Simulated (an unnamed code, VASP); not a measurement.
## MgSe: VASP beside the unnamed code

Contents of INCAR:

```
SYSTEM = MgSe
PREC = Accurate
ENCUT = 600
EDIFF = 1E-6
ISMEAR = 0
SIGMA = 0.01
LREAL = .False.
LASPH = .True.
NELM = 120
ALGO = Normal
ISIF = 2
LWAVE = .False.
LCHARG = .False.
GGA = PE
NBANDS = 11
GGA_COMPAT = .False.
```

Contents of KPOINTS:

```
Automatic mesh
0
Gamma
  6 6 6
  0 0 0
```

File POSCAR:

```
MgSe
1.0
    0.0000000000      3.0272748340      3.0272748340
    3.0272748340      0.0000000000      3.0272748340
    3.0272748340      3.0272748340      0.0000000000
Mg Se
1 1
Direct
    0.0000000000      0.0000000000      0.0000000000
    0.2500000000      0.2500000000      0.2500000000
```

Input for the unnamed code:

```yaml
crystal:
  lattice:
    - [0.0, 3.027274834, 3.027274834]
    - [3.027274834, 0.0, 3.027274834]
    - [3.027274834, 3.027274834, 0.0]
  atoms:
    - { symbol: Mg, position: [0.0, 0.0, 0.0] }
    - { symbol: Se, position: [0.25, 0.25, 0.25] }
kpoints:
  mp_grid: { grid: [6, 6, 6] }
hamiltonian:
  xc: pbe
scf:
  occupations: { method: fixed }
  n_extra_bands: 4
output:
  forces: true
  stress: true
  eigenvalues: true
```

Alike in both runs: task single point; functional PBE; k mesh 6 × 6 × 6; no spin polarisation.

```csv
,VASP,unnamed code
version,VASP 6.6.1,unnamed code
potentials or method,"VASP PAW PBE potentials, release 64 (Mg, Se)","plane waves, PAW"
plane-wave cutoff (eV),600,420
occupations,"gaussian, width 0.01 eV",fixed
valence electrons in the cell,8,26
```

|  | VASP | unnamed code | unnamed code less VASP |
| --- | --- | --- | --- |
| gap on the k mesh at the Fermi level (eV) | 2.41 | 2.42 | +0.008 |
| pressure (GPa) | -1.3 | -1.2 | +0.05 |

VASP's potentials hold 8 valence electrons a cell and the unnamed code's 26, so a difference there can come from the potentials and not from the codes.

Cost of the runs:

- unnamed code: 0.83 s of wall time on 2 threads of an Arm Neoverse V1, started by `dft run input.yaml --threads 2 --pin off --max-ram 2764MiB --backend cpu --events-out ev --progress --plain --runs-dir out`.

Each time is that of a single run on a host shared with other jobs, which can slow it. A time includes anything else that the run computed. The unnamed code was a development build. These times show the scale of the cost.
